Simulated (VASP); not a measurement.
# Zr5N2 (P6_3/mmc) in VASP: single point with PBE

Aim: the single point of Zr5N2 with PBE.

All numbers are computed with VASP 6.6.1; they aren't measurements. Logs are shortened: lines on timing, memory, paths and dates and some standing lists are left out, and cuts for length are marked.

## Step 1: The cell of the first run

The structure is hexagonal, space group P6_3/mmc (No. 194). Conventional cell: a = 3.270 Å, b = 3.270 Å, c = 26.352 Å, α = 90.00°, β = 90.00°, γ = 120.00°. Within 3.0 Å of Zr (site symmetry 3m) lie 3 N at 2.27 Å. Within 3.0 Å of Zr (site symmetry 3m) lie 3 N at 2.29 Å. Within 4.4 Å of Zr (site symmetry -6m2) lie 12 Zr at 3.27 Å and 6 N at 4.39 Å. Within 3.0 Å of N (site symmetry 3m) lie 6 Zr at 2.27 to 2.29 Å.

## Step 2: Single point, PBE (with an interstitial atom)

INCAR

```
PREC = Accurate
ENCUT = 520
EDIFF = 1E-7
ISMEAR = 0
SIGMA = 0.2
LREAL = False
LASPH = True
NELM = 60
ALGO = Normal
ISIF = 2
LWAVE = False
LCHARG = False
GGA = PE
NBANDS = 83
```

KPOINTS

```
Automatic mesh
0
Gamma
  6 6 1
```

POSCAR

```
Zr5N2
1.0
    3.2703260291      0.0000000000      0.0000000000
   -1.6351630146      2.8321854199      0.0000000000
    0.0000000000      0.0000000000     26.3515537425
Zr N
10 4
Direct
    0.3333333333      0.6666666667      0.4482123952
    0.6666666667      0.3333333333      0.3513760073
    0.3333333333      0.6666666667      0.2500000000
    0.6666666667      0.3333333333      0.1486239927
    0.3333333333      0.6666666667      0.0517876048
    0.6666666667      0.3333333333      0.9482123952
    0.3333333333      0.6666666667      0.8513760073
    0.6666666667      0.3333333333      0.5517876048
    0.3333333333      0.6666666667      0.6486239927
    0.6666666667      0.3333333333      0.7500000000
    0.0000000000      0.0000000000      0.4004319228
    0.0000000000      0.0000000000      0.0995680772
    0.0000000000      0.0000000000      0.9004319228
    0.0000000000      0.0000000000      0.5995680772
```

Potentials or basis: VASP PAW PBE potentials, release 64 (Zr_sv, N).

Run with:

```sh
> cat potpaw_PBE.64/Zr_sv/POTCAR potpaw_PBE.64/N/POTCAR > POTCAR
> mpirun -np 1 vasp_std > vasp.out
```

OUTCAR:

```text
PREC = Accurate
   ENCUT = 520
   EDIFF = 1E-7
   ISMEAR = 0
   LREAL = False
   LASPH = True
   NELM = 60
   ISIF = 2
   GGA = PE

 ion  position               nearest neighbor table
   1  0.333  0.667  0.448-  11 2.27  11 2.27  11 2.27   2 3.17   2 3.17   2 3.17   8 3.32   8 3.32
                             8 3.32
   2  0.667  0.333  0.351-  11 2.29  11 2.29  11 2.29   1 3.17   1 3.17   1 3.17   3 3.27   3 3.27
                             3 3.27
   3  0.333  0.667  0.250-   2 3.27   4 3.27   2 3.27   4 3.27   2 3.27   4 3.27
   4  0.667  0.333  0.149-  12 2.29  12 2.29  12 2.29   5 3.17   5 3.17   5 3.17   3 3.27   3 3.27
                             3 3.27
   5  0.333  0.667  0.052-  12 2.27  12 2.27  12 2.27   4 3.17   4 3.17   4 3.17   6 3.32   6 3.32
                             6 3.32
   6  0.667  0.333  0.948-  13 2.27  13 2.27  13 2.27   7 3.17   7 3.17   7 3.17   5 3.32   5 3.32
                             5 3.32
   7  0.333  0.667  0.851-  13 2.29  13 2.29  13 2.29   6 3.17   6 3.17   6 3.17  10 3.27  10 3.27
                            10 3.27
   8  0.667  0.333  0.552-  14 2.27  14 2.27  14 2.27   9 3.17   9 3.17   9 3.17   1 3.32   1 3.32
                             1 3.32
   9  0.333  0.667  0.649-  14 2.29  14 2.29  14 2.29   8 3.17   8 3.17   8 3.17  10 3.27  10 3.27
                            10 3.27
  10  0.667  0.333  0.750-   7 3.27   9 3.27   7 3.27   9 3.27   7 3.27   9 3.27
  11  0.000  0.000  0.400-   1 2.27   1 2.27   1 2.27   2 2.29   2 2.29   2 2.29
  12  0.000  0.000  0.100-   5 2.27   5 2.27   5 2.27   4 2.29   4 2.29   4 2.29
  13  0.000  0.000  0.900-   6 2.27   6 2.27   6 2.27   7 2.29   7 2.29   7 2.29
  14  0.000  0.000  0.600-   8 2.27   8 2.27   8 2.27   9 2.29   9 2.29   9 2.29

  LATTYP: Found a hexagonal cell.
 ALAT       =     3.2703260291
 C/A-ratio  =     8.0577757410

  Lattice vectors:

 A1 = (   3.2703260291,   0.0000000000,   0.0000000000)
 A2 = (  -1.6351630146,   2.8321854199,   0.0000000000)
 A3 = (   0.0000000000,   0.0000000000,  26.3515537425)

Analysis of symmetry for initial positions (statically):
=====================================================================
 Subroutine PRICEL returns:
 Original cell was already a primitive cell.

 Routine SETGRP: Setting up the symmetry group for a
 hexagonal supercell.

 Subroutine GETGRP returns: Found 24 space group operations
 (whereof 12 operations were pure point group operations)
 out of a pool of 24 trial point group operations.

The static configuration has the point symmetry D_3d.
 The point group associated with its full space group is D_6h.

Analysis of symmetry for dynamics (positions and initial velocities):
=====================================================================
[... 137 lines left out ...]
     AMIX_MAG =   1.60;   BMIX_MAG =  1.00
  volume/ion in A,a.u.               =      17.43       117.65
  Fermi-wavevector in a.u.,A,eV,Ry     =   1.360226  2.570455 25.173714  1.850216
  Thomas-Fermi vector in A             =   2.486907
   LORBIT       =      0    0 simple, 1 ext, 2 COOP (PROOUT), +10 PAW based schemes
   GGA     = PE    functional components
   LHFCALC =     F    Hartree Fock is set to
   AEXX    =    0.0000 exact exchange contribution
   IVDW    =     0    specifies the selected vdW correction
   LEPSILON=     F    determine dielectric tensor
   LRPA    =     F    only Hartree local field effects (RPA)
 non-spin polarized calculation
 Gauss-broadening in eV      SIGMA  =   0.20
  energy-cutoff  :      520.00
  volume of cell :      244.07
 maximum number of plane-waves:      6648
   NGX = 13   NGY = 13   NGZ = 97

 number of electron     140.0000001 magnetization

 Free energy of the ion-electron system (eV)
  ---------------------------------------------------
  ext. energy  EPLUGINS =         0.00000000
  ---------------------------------------------------
  free energy    TOTEN  =      -132.96469340 eV

  energy without entropy =     -132.70827203  energy(sigma->0) =     -132.83648271

 E-fermi :   9.3862     XC(G=0): -11.5011

 val. band max:        9.3824605193   @ k =   0.1667   0.1667   0.0000
 cond. band min:       9.3911205854   @ k =   0.3333  -0.0000   0.0000
 fundamental gap:      0.0086600660
 Fermi energy:         9.3861538213

 k-point     1 :       0.0000    0.0000    0.0000
  band No.  band energies     occupation
      1     -39.4875      2.00000
      2     -39.4858      2.00000
      3     -39.4824      2.00000
      4     -39.4805      2.00000
      5     -39.2837      2.00000
      6     -39.2823      2.00000
[... 584 lines left out ...]
     81      11.5249      0.00000
     82      11.7528      0.00000
 [bands above 82 left out]

------------------------ aborting loop because EDIFF is reached ----------------------------------------

  FORCE on cell =-STRESS in cart. coord.  units (eV):
  Direction    XX          YY          ZZ          XY          YZ          ZX
  --------------------------------------------------------------------------------------
  -------------------------------------------------------------------------------------
  Total        0.1192280      0.1192280      0.6896895     -0.0000000      0.0000000     -0.0000000
  in kB        0.7826541      0.7826541      4.5273620     -0.0000000      0.0000000     -0.0000000
  external PRESSURE =       2.0308901 kB  Pullay stress =       0.0000000 kB

 VOLUME and BASIS-vectors are now :
 -----------------------------------------------------------------------------
  energy-cutoff  :      520.00
  volume of cell :      244.07
      direct lattice vectors                 reciprocal lattice vectors
     3.270326029  0.000000000  0.000000000     0.305779910  0.176542114  0.000000000
    -1.635163015  2.832185420  0.000000000     0.000000000  0.353084227  0.000000000
     0.000000000  0.000000000 26.351553742     0.000000000  0.000000000  0.037948426

 POSITION                                       TOTAL-FORCE (eV/Angst)
 -----------------------------------------------------------------------------------
     -0.00000      1.88812     11.81109        -0.000000      0.000000      0.018236
      1.63516      0.94406      9.25930        -0.000000      0.000000     -0.000259
     -0.00000      1.88812      6.58789        -0.000000     -0.000000      0.000000
      1.63516      0.94406      3.91647        -0.000000      0.000000      0.000259
     -0.00000      1.88812      1.36468         0.000000      0.000000     -0.018236
      1.63516      0.94406     24.98687         0.000000     -0.000000      0.018236
     -0.00000      1.88812     22.43508         0.000000     -0.000000     -0.000259
      1.63516      0.94406     14.54046         0.000000     -0.000000     -0.018236
     -0.00000      1.88812     17.09225         0.000000     -0.000000      0.000259
      1.63516      0.94406     19.76367        -0.000000     -0.000000      0.000000
      0.00000      0.00000     10.55200        -0.000000      0.000000     -0.007606
      0.00000      0.00000      2.62377        -0.000000      0.000000      0.007606
      0.00000      0.00000     23.72778        -0.000000      0.000000     -0.007606
      0.00000      0.00000     15.79955        -0.000000      0.000000      0.007606
 -----------------------------------------------------------------------------------
    total drift:                                0.000000     -0.000000     -0.000000

  FREE ENERGIE OF THE ION-ELECTRON SYSTEM (eV)
  ---------------------------------------------------
  free  energy   TOTEN  =      -132.9646933980 eV

  energy  without entropy=     -132.7082720293  energy(sigma->0) =     -132.83648271
```

stdout:

```text
POSCAR found type information on POSCAR ZrN
 POSCAR found :  2 types and      14 ions
 scaLAPACK will be used
 LDA part: xc-table for (Slater+PW92), standard interpolation
 POSCAR, INCAR and KPOINTS ok, starting setup
 FFT: planning ... GRIDC
 FFT: planning ... GRID_SOFT
 FFT: planning ... GRID
 WAVECAR not read
 entering main loop
```

It took 2.5 min on 1 thread of Intel Xeon 6975P-C (Granite Rapids), shared host; peak memory 0.36 GiB.

What came out:

* Free energy: -132.9647 eV
* Pressure: 0.2 GPa
* Largest force: 0.018 eV/Å
* Band gap on the k mesh: zero (bands 70 and 71 overlap by 0.92 eV)

Forces in eV/Å, atoms in the order of the input:
```
Zr   0.000  0.000  0.018
Zr   0.000  0.000  0.000
Zr   0.000  0.000  0.000
Zr   0.000  0.000  0.000
Zr   0.000  0.000 -0.018
Zr   0.000  0.000  0.018
Zr   0.000  0.000  0.000
Zr   0.000  0.000 -0.018
Zr   0.000  0.000  0.000
Zr   0.000  0.000  0.000
N    0.000  0.000 -0.008
N    0.000  0.000  0.008
N    0.000  0.000 -0.008
N    0.000  0.000  0.008
```

Caveat: the k points lie up to 0.37 Å⁻¹ apart, too coarse for converged energies and pressures of a metal; the cell differs from its parent crystal (with an interstitial atom).
